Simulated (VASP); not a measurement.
Wanted: the native input for a VASP 6.6.1 run.

```yaml
Task: single point
Functional: PBEsol
Potentials_or_basis: VASP PAW PBE potentials, release 64 (Ac, Sb)
Cutoff: 500 eV
k_mesh: 4 × 4 × 4
Occupations: gaussian, width 0.05 eV
Spin: no spin polarisation
Dipole_correction: no
Further_INCAR_settings: ALGO = Normal; EDIFF = 1e-06; NBANDS = 21
```

The structure of AcSb3 lies in POSCAR:

```
AcSb3
1.0
    4.8431119009      0.0000000000      0.0000000000
    0.0000000000      4.8431119009      0.0000000000
    0.0000000000      0.0000000000      4.8431119009
Ac Sb
1 3
Direct
    0.0000000000      0.0000000000      0.0000000000
    0.0000000000      0.5000000000      0.5000000000
    0.5000000000      0.5000000000      0.0000000000
    0.5000000000      0.0000000000      0.5000000000
```

One way to write it, as run:

INCAR

```
  PREC = Accurate
  ENCUT = 500
  EDIFF = 1E-6
  ISMEAR = 0
  SIGMA = 0.05
  LREAL = F
  LASPH = T
  NELM = 200
  ALGO = Normal
  ISIF = 2
  LWAVE = F
  LCHARG = F
  GGA = PS
  NBANDS = 21
  GGA_COMPAT = F
  LMAXMIX = 6
```

KPOINTS

```
Automatic mesh
0
Gamma
  4 4 4
```

Potentials or basis: VASP PAW PBE potentials, release 64 (Ac, Sb).

The run is started by

```bash
$ cat potpaw_PBE.64/Ac/POTCAR potpaw_PBE.64/Sb/POTCAR > POTCAR
$ mpirun -np 1 vasp_std > vasp.out
```

It gave:

| Quantity | Value |
| --- | --- |
| Pressure | 0.1 GPa |
| Band gap on the k mesh | zero (bands 13 and 14 overlap by 3.19 eV) |

Caveat: the PAW data sets were made with another functional, which shifts forces and pressure a little; spin-orbit coupling is left out, which moves the levels of the heavy elements.

Wall time 32 s on 1 thread of Intel Xeon 8259CL, on a shared host, peak memory 0.22 GiB.
